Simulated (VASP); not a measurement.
# Ni (Im-3m) in VASP: a series of runs

Ni is run at these levels: LDA; tasks: single point, relaxation of cell and atoms.

Everything below comes from runs of VASP 6.6.1. Logs are shortened: lines on timing, memory, paths and dates and some standing lists are left out, and cuts for length are marked.

## (1) The cell of the first run

It takes space group Im-3m (No. 229, cubic). The conventional cell has a = 2.794 Å, b = 2.794 Å, c = 2.794 Å, α = 90.00°, β = 90.00°, γ = 90.00°. Within 3.2 Å of Ni (site symmetry m-3m) lie 14 Ni at 2.42 to 2.79 Å.

This isn't the form of Ni at room conditions, which is fcc.

## (2) Single point, LDA, collinear spin, ferromagnetic start

Input file INCAR:

```
SYSTEM = Ni
PREC = Accurate ; ENCUT = 600
EDIFF = 1E-6 ; ISMEAR = 0
SIGMA = 0.1 ; LREAL = .FALSE.
LASPH = .TRUE. ; NELM = 200
ALGO = Normal ; ISIF = 2
LWAVE = .FALSE. ; LCHARG = .FALSE.
ISPIN = 2 ; MAGMOM = 1
LORBIT = 11 ; LMAXMIX = 4
GGA = CA ; NBANDS = 15
GGA_COMPAT = .FALSE.
```

Input file KPOINTS:

```
regular mesh
0
G
  8 8 8
  0 0 0
```

Input file POSCAR:

```
Ni
1.0
   -1.3967612206      1.3967612206      1.3967612206
    1.3967612206     -1.3967612206      1.3967612206
    1.3967612206      1.3967612206     -1.3967612206
Ni
1
Direct
    0.0000000000      0.0000000000      0.0000000000
```

Potentials or basis: VASP PAW LDA potentials, release 64 (Ni).

Command:

```bash
> cat potpaw_LDA.64/Ni/POTCAR > POTCAR
> mpirun -np 1 vasp_std > vasp.out
```

OUTCAR:

```text
SYSTEM = Ni
   PREC = Accurate
   ENCUT = 600
   EDIFF = 1E-6
   ISMEAR = 0
   LREAL = .FALSE.
   LASPH = .TRUE.
   NELM = 200
   ISIF = 2
   ISPIN = 2
   LORBIT = 11
   GGA = CA

 ion  position               nearest neighbor table
   1  0.000  0.000  0.000-

  LATTYP: Found a body centered cubic cell.
 ALAT       =     2.7935224412

  Lattice vectors:

 A1 = (  -1.3967612206,   1.3967612206,   1.3967612206)
 A2 = (   1.3967612206,  -1.3967612206,   1.3967612206)
 A3 = (   1.3967612206,   1.3967612206,  -1.3967612206)

Analysis of symmetry for initial positions (statically):
=====================================================================
 Subroutine PRICEL returns:
 Original cell was already a primitive cell.

 Routine SETGRP: Setting up the symmetry group for a
 body centered cubic supercell.

 Subroutine GETGRP returns: Found 48 space group operations
 (whereof 48 operations were pure point group operations)
 out of a pool of 48 trial point group operations.

The static configuration has the point symmetry O_h .

Analysis of symmetry for dynamics (positions and initial velocities):
=====================================================================
 Subroutine PRICEL returns:
 Original cell was already a primitive cell.

 Routine SETGRP: Setting up the symmetry group for a
 body centered cubic supercell.

 Subroutine GETGRP returns: Found 48 space group operations
 (whereof 48 operations were pure point group operations)
 out of a pool of 48 trial point group operations.

The dynamic configuration has the point symmetry O_h .

Analysis of structural, dynamic, and magnetic symmetry:
=====================================================================
 Subroutine PRICEL returns:
 Original cell was already a primitive cell.

 Routine SETGRP: Setting up the symmetry group for a
 body centered cubic supercell.

 Subroutine GETGRP returns: Found 48 space group operations
 (whereof 48 operations were pure point group operations)
 out of a pool of 48 trial point group operations.

The overall configuration has the point symmetry O_h .

 Subroutine INISYM returns: Found 48 space group operations
 (whereof 48 operations are pure point group operations),
 and found     1 'primitive' translations

----------------------------------------------------------------------------------------

                                     Primitive cell

  volume of cell :      10.9000

  direct lattice vectors                    reciprocal lattice vectors
    -1.396761221  1.396761221  1.396761221     0.000000000  0.357970992  0.357970992
     1.396761221 -1.396761221  1.396761221     0.357970992  0.000000000  0.357970992
     1.396761221  1.396761221 -1.396761221     0.357970992  0.357970992  0.000000000

  length of vectors
     2.419261400  2.419261400  2.419261400     0.506247432  0.506247432  0.506247432

  position of ions in fractional coordinates (direct lattice)
     0.000000000  0.000000000  0.000000000

  ion indices of the primitive-cell ions
   primitive index   ion index
                 1           1

----------------------------------------------------------------------------------------

 KPOINTS: regular mesh

Automatic generation of k-mesh.
 Grid dimensions read from file:
 generate k-points for:    8    8    8

 Generating k-lattice:

  Cartesian coordinates                     Fractional coordinates (reciprocal lattice)
     0.000000000  0.044746374  0.044746374     0.125000000  0.000000000  0.000000000
     0.044746374  0.000000000  0.044746374     0.000000000  0.125000000  0.000000000
     0.044746374  0.044746374  0.000000000     0.000000000  0.000000000  0.125000000

  Length of vectors
     0.063280929  0.063280929  0.063280929

  Shift w.r.t. Gamma in fractional coordinates (k-lattice)
     0.000000000  0.000000000  0.000000000

 Subroutine IBZKPT returns following result:
 ===========================================

 Found     29 irreducible k-points:

 Following reciprocal coordinates:
            Coordinates               Weight
  0.000000  0.000000  0.000000      1.000000
  0.125000  0.000000  0.000000     12.000000
  0.250000  0.000000  0.000000     12.000000
  0.375000  0.000000  0.000000     12.000000
  0.500000  0.000000  0.000000      6.000000
  0.125000  0.125000  0.000000     24.000000
[... 16 lines left out ...]
 -0.250000  0.250000  0.250000      6.000000
 -0.375000  0.375000  0.250000     24.000000
 [... further k-points ...]
   k-points           NKPTS =     29   k-points in BZ     NKDIM =     29   number of bands    NBANDS=     15
   number of dos      NEDOS =    301   number of ions     NIONS =      1
   total plane-waves  NPLWV =   8000
   dimension x,y,z NGX =    20 NGY =   20 NGZ =   20
   dimension x,y,z NGXF=    40 NGYF=   40 NGZF=   40
   ions per type =               1
   NGX,Y,Z   is equivalent  to a cutoff of  13.74, 13.74, 13.74 a.u.
   NGXF,Y,Z  is equivalent  to a cutoff of  27.49, 27.49, 27.49 a.u.
 SYSTEM =  Ni
   PREC   = accura    normal or accurate (medium, high low for compatibility)
   ISTART =      0    job   : 0-new  1-cont  2-samecut
   ICHARG =      2    charge: 1-file 2-atom 10-const
   ISPIN  =      2    spin polarized calculation?
   LNONCOLLINEAR =      F non collinear calculations
   LSORBIT =      F    spin-orbit coupling
   LASPH  =      T    aspherical Exc in radial PAW
   ENCUT  =  600.0 eV  44.10 Ry    6.64 a.u.   4.83  4.83  4.83*2*pi/ulx,y,z
   NELM   =    200;   NELMIN=  2; NELMDL= -5     # of ELM steps
   EDIFF  = 0.1E-05   stopping-criterion for ELM
   LREAL  =      F    real-space projection
   EDIFFG = 0.1E-04   stopping-criterion for IOM
   NSW    =      0    number of steps for IOM
   IBRION =     -1    ionic relax: 0-MD 1-quasi-New 2-CG
   NFREE  =      0    steps in history (QN), initial steepest desc. (CG)
   ISIF   =      2    stress and relaxation
   ISYM   =      2    0-nonsym 1-usesym 2-fastsym
   POTIM  = 0.5000    time-step for ionic-motion
   TEBEG  =    0.0;   TEEND  =   0.0 temperature during run
   PSTRESS=    0.0 pullay stress
   NELECT =      10.0000    total number of electrons
   NUPDOWN=      -1.0000    fix difference up-down
   EMIN   =  10.00;   EMAX   =-10.00  energy-range for DOS
   EFERMI =   0.00;   METHOD = LEGACY
   ISMEAR =     0;   SIGMA  =   0.10  broadening in eV -4-tet -1-fermi 0-gaus
   EFERMI_NEDOS =   21; number of points for ismear=-14 and -15
   IALGO  =     38    algorithm
   IMIX   =      4    mixing-type and parameters
     AMIX     =   0.40;   BMIX     =  1.00
     AMIX_MAG =   1.60;   BMIX_MAG =  1.00
  volume/ion in A,a.u.               =      10.90        73.56
  Fermi-wavevector in a.u.,A,eV,Ry     =   1.590740  3.006064 34.428934  2.530455
  Thomas-Fermi vector in A             =   2.689389
   LORBIT       =     11    0 simple, 1 ext, 2 COOP (PROOUT), +10 PAW based schemes
   GGA     = CA    functional components
   LHFCALC =     F    Hartree Fock is set to
   AEXX    =    0.0000 exact exchange contribution
   IVDW    =     0    specifies the selected vdW correction
   LEPSILON=     F    determine dielectric tensor
   LRPA    =     F    only Hartree local field effects (RPA)
 spin polarized calculation
 Gauss-broadening in eV      SIGMA  =   0.10
  energy-cutoff  :      600.00
  volume of cell :       10.90
 maximum number of plane-waves:       378
   NGX =  9   NGY =  9   NGZ =  9

 number of electron      10.0000000 magnetization       1.0000000

 number of electron       9.9999993 magnetization       0.5263134

 Free energy of the ion-electron system (eV)
  ---------------------------------------------------
  ext. energy  EPLUGINS =         0.00000000
  ---------------------------------------------------
  free energy    TOTEN  =        -6.43608772 eV

  energy without entropy =       -6.42781099  energy(sigma->0) =       -6.43194935

 E-fermi :   8.8947     XC(G=0): -13.5961

 val. band max:        8.8881928166   @ k =  -0.2500   0.2500   0.1250
 cond. band min:       8.8981112479   @ k =   0.5000   0.5000   0.1250
 fundamental gap:      0.0099184313
 Fermi energy:         8.8946876498

 spin component 1

 k-point     1 :       0.0000    0.0000    0.0000
  band No.  band energies     occupation
      1       0.0309      1.00000
      2       6.6669      1.00000
      3       6.6669      1.00000
      4       6.6669      1.00000
      5       8.0902      1.00000
      6       8.0902      1.00000
      7      35.3761      0.00000
      8      35.3761      0.00000
      9      35.3761      0.00000
     10      40.2700      0.00000
     11      40.2700      0.00000
     12      40.9832      0.00000
     13      40.9832      0.00000
     14      40.9832      0.00000
     15      41.8842      0.00000
[... 397 lines left out ...]
 k-point    24 :      -0.3750    0.3750    0.2500
  band No.  band energies     occupation
      1       5.1049      1.00000
      2       5.8253      1.00000
      3       7.0569      1.00000
      4       7.4678      1.00000
      5       8.3970      1.00000
      6      10.8647      0.00000
      7      20.2803      0.00000
      8      23.3004      0.00000
      9      26.5819      0.00000
     10      29.9904      0.00000
     11      39.5735      0.00000
     12      42.2483      0.00000
     13      44.8880      0.00000
     14      50.4040      0.00000
     15      53.5296      0.00000

 [... further k-points ...]

 spin component 2

 k-point     1 :       0.0000    0.0000    0.0000
  band No.  band energies     occupation
      1       0.0792      1.00000
      2       7.2241      1.00000
      3       7.2241      1.00000
      4       7.2241      1.00000
      5       8.5322      1.00000
      6       8.5322      1.00000
      7      35.3734      0.00000
      8      35.3734      0.00000
      9      35.3734      0.00000
     10      40.2960      0.00000
     11      40.2960      0.00000
     12      41.1416      0.00000
     13      41.1416      0.00000
     14      41.1416      0.00000
     15      42.0714      0.00000
[... 397 lines left out ...]
 k-point    24 :      -0.3750    0.3750    0.2500
  band No.  band energies     occupation
      1       5.3437      1.00000
      2       6.1693      1.00000
      3       7.6046      1.00000
      4       8.0017      1.00000
      5       9.0097      0.05198
      6      11.1298      0.00000
      7      20.4551      0.00000
      8      23.4530      0.00000
      9      26.6918      0.00000
     10      30.0899      0.00000
     11      39.6952      0.00000
     12      42.3689      0.00000
     13      45.0014      0.00000
     14      50.4943      0.00000
     15      54.0644      0.00000

 [... further k-points ...]

------------------------ aborting loop because EDIFF is reached ----------------------------------------

  FORCE on cell =-STRESS in cart. coord.  units (eV):
  Direction    XX          YY          ZZ          XY          YZ          ZX
  --------------------------------------------------------------------------------------
  -------------------------------------------------------------------------------------
  Total       -1.0392065     -1.0392065     -1.0392065      0.0000000      0.0000000      0.0000000
  in kB     -152.7516608   -152.7516608   -152.7516608      0.0000000      0.0000000      0.0000000
  external PRESSURE =    -152.7516608 kB  Pullay stress =       0.0000000 kB

 VOLUME and BASIS-vectors are now :
 -----------------------------------------------------------------------------
  energy-cutoff  :      600.00
  volume of cell :       10.90
      direct lattice vectors                 reciprocal lattice vectors
    -1.396761221  1.396761221  1.396761221     0.000000000  0.357970992  0.357970992
     1.396761221 -1.396761221  1.396761221     0.357970992  0.000000000  0.357970992
     1.396761221  1.396761221 -1.396761221     0.357970992  0.357970992  0.000000000

 POSITION                                       TOTAL-FORCE (eV/Angst)
 -----------------------------------------------------------------------------------
      0.00000      0.00000      0.00000        -0.000000     -0.000000     -0.000000
 -----------------------------------------------------------------------------------
    total drift:                                0.000000     -0.000000      0.000000

  FREE ENERGIE OF THE ION-ELECTRON SYSTEM (eV)
  ---------------------------------------------------
  free  energy   TOTEN  =        -6.4360877199 eV

  energy  without entropy=       -6.4278109859  energy(sigma->0) =       -6.43194935

 total charge

# of ion       s       p       d       tot
------------------------------------------
    1        0.492   0.483   8.348   9.323

 magnetization (x)

# of ion       s       p       d       tot
------------------------------------------
    1       -0.003  -0.010   0.542   0.528
```

Wall time 15 s (1 thread of Intel Xeon 8481C, shared host); peak memory 0.13 GiB.

What came out:

* Free energy: -6.4361 eV
* Pressure: -15.3 GPa
* Net moment: 0.53 μB per cell
* Site moments: Ni +0.53 μB
* Valence electrons inside the program's atomic spheres: Ni 9.32

Levels at points of the mesh, in eV from the Fermi level:
Spin up:
| k point | band 3 | band 4 | band 5 | band 6 | band 7 | band 8 |
| --- | --- | --- | --- | --- | --- | --- |
| (0.00, 0.00, 0.00) | -2.23 | -2.23 | -0.80 | -0.80 | 26.48 | 26.48 |
| (0.50, 0.00, 0.00) | -0.89 | -0.65 | 0.04 | 0.30 | 6.50 | 19.10 |
| (0.50, 0.50, 0.50) | -0.19 | -0.19 | -0.19 | 9.72 | 9.72 | 9.72 |
Spin down:
```csv
k point,band 1,band 2,band 3,band 4,band 5,band 6,band 7,band 8,band 9,band 10
"(0.00, 0.00, 0.00)",-8.82,-1.67,-1.67,-1.67,-0.36,-0.36,26.48,26.48,26.48,31.40
"(0.50, 0.00, 0.00)",-4.24,-2.64,-0.40,-0.20,0.34,0.67,6.82,19.12,20.00,23.99
"(0.50, 0.50, 0.50)",-3.81,-3.81,0.44,0.44,0.44,9.80,9.80,9.80,15.94,15.94
```

Caveat: the k points lie up to 0.40 Å⁻¹ apart.

(Part 1 of 3 ends here.)
